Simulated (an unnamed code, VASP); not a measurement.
# ZrC in VASP and in the unnamed code

Contents of POSCAR:

```
ZrC
1.0
    0.0000000000      2.5455200000      2.5455200000
    2.5455200000      0.0000000000      2.5455200000
    2.5455200000      2.5455200000      0.0000000000
Zr C
1 1
Direct
    0.5000000000      0.5000000000      0.5000000000
    0.7500000000      0.7500000000      0.7500000000
```

File INCAR.step1:

```
SYSTEM = ZrC
  PREC = Accurate
  ENCUT = 520
  EDIFF = 1E-5
  ISMEAR = -1
  SIGMA = 0.05
  LREAL = .FALSE.
  LASPH = .TRUE.
  NELM = 60
  ALGO = Normal
  ISIF = 2
  LWAVE = .TRUE.
  LCHARG = .FALSE.
  NBANDS = 15
  GGA = PE
```

The input INCAR.step2:

```
SYSTEM = ZrC
  PREC = Accurate
  ENCUT = 520
  EDIFF = 1E-6
  ISMEAR = -1
  SIGMA = 0.05
  LREAL = .FALSE.
  LASPH = .TRUE.
  NELM = 60
  ALGO = Normal
  ISIF = 2
  LWAVE = .FALSE.
  LCHARG = .FALSE.
  METAGGA = R2SCAN
  LHFCALC = .TRUE.
  AEXX = 0.15
  LMIXTAU = .TRUE.
  PRECFOCK = Normal
  NBANDS = 15
  ISTART = 1
```

File KPOINTS:

```
Automatic mesh
0
G
  5 5 5
  0 0 0
```

Contents of input.yaml:

```yaml
crystal:
  lattice:
    - [0.0, 2.54552, 2.54552]
    - [2.54552, 0.0, 2.54552]
    - [2.54552, 2.54552, 0.0]
  atoms:
    - { symbol: Zr, position: [0.5, 0.5, 0.5] }
    - { symbol: C, position: [0.75, 0.75, 0.75] }
hamiltonian:
  xc: { exchange: r2scan, correlation: r2scan, exx: { coeff: 0.15 } }
  pseudopotentials: { kind: paw }
kpoints:
  mp_grid: { grid: [5, 5, 5] }
scf:
  occupations: { method: fermi_dirac, width: 0.05 }
output:
  forces: true
  stress: true
  eigenvalues: true
```

Alike in both runs: task single point; functional r2SCAN-based global hybrid with a share of 0.15 of exact exchange; k mesh 5 × 5 × 5; occupations fermi-dirac, width 0.05 eV; no spin polarisation.

|  | VASP | unnamed code |
| --- | --- | --- |
| version | VASP 6.6.1 | unnamed code |
| potentials or method | VASP PAW PBE potentials, release 64 (Zr_sv, C) | unnamed-code PAW |
| plane-wave cutoff (eV) | 520 | 500 |
| valence electrons in the cell | 16 | 16 |

```csv
,VASP,unnamed code,unnamed code less VASP
gap on the k mesh at the Fermi level (eV),1.81,1.78,-0.032
least direct gap on the mesh (eV),1.81,1.78,-0.032
pressure (GPa),-0.6,-0.7,-0.10
```

VASP's potentials were made for PBE, not for r2SCAN-based global hybrid.

The k mesh is coarse, so the values compare programs but aren't converged. Noted on the unnamed code's run: odd divisions of the mesh miss points on the zone boundary, where band edges often lie, so the gap on the mesh can be too wide.

Time and hardware:

- unnamed code: 11 s of wall time on 2 threads of an Arm Neoverse V2, started by `dft run input.yaml --threads 2 --pin off --max-ram 5632MiB --backend cpu --events-out ev --progress --plain --runs-dir out`.

Each time is that of a single run on a shared host, so it is rough. A run may also have computed things that aren't shown. The unnamed code was a development build. These times show the scale of the cost.
